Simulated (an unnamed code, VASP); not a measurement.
CuAuS3: VASP beside the unnamed code

```
Cu S Au
1.0
     4.72286    0.00000    0.00000
     0.00000    4.72286    0.00000
     0.00000    0.00000    4.83416
Cu S Au
1 3 1
Direct
  0.00000 0.00000 0.25267
  0.50000 0.50000 0.10985
  0.00000 0.50000 0.23313
  0.50000 0.00000 0.23313
  0.50000 0.50000 0.63123
```

Alike in both runs: functional PBE; k mesh 8 × 8 × 8; occupations gaussian, width 0.1 eV; no spin polarisation.

The unnamed code relaxed the structure, and its values are those at the end. VASP's run is a single point on that final structure, the one shown.

```csv
,VASP,unnamed code
version,VASP 6.6.1,unnamed code
potentials or method,"VASP PAW PBE potentials, release 64 (Cu, S, Au)","scalar-relativistic, plane waves, PAW"
plane-wave cutoff (eV),520,420
valence electrons in the cell,40,56
```

```csv
,VASP,unnamed code,unnamed code less VASP
gap on the k mesh at the Fermi level (eV),none,none,-
pressure (GPa),0.0,0.0,+0.04
rms of the force components (eV/Å),0.003,0.000,-0.0030
```

A gap of «none» marks a metal or a gap that the smearing closes. VASP's potentials hold 40 valence electrons a cell and the unnamed code's 56, so a difference there can come from the potentials and not from the codes.

Spin-orbit coupling is off throughout.

Run times:

- unnamed code: 7.5 min of wall time on 1 thread of an Arm Neoverse V1, started by `dft run input.yaml --threads 1 --pin off --max-ram 2560MiB --backend cpu --events-out ev --progress --plain --runs-dir out`.

Each time is that of a single run on a host shared with other jobs, which can slow it. The unnamed code's time covers its whole relaxation, of 14 steps. The unnamed code was a development build. These times show the scale of the cost.
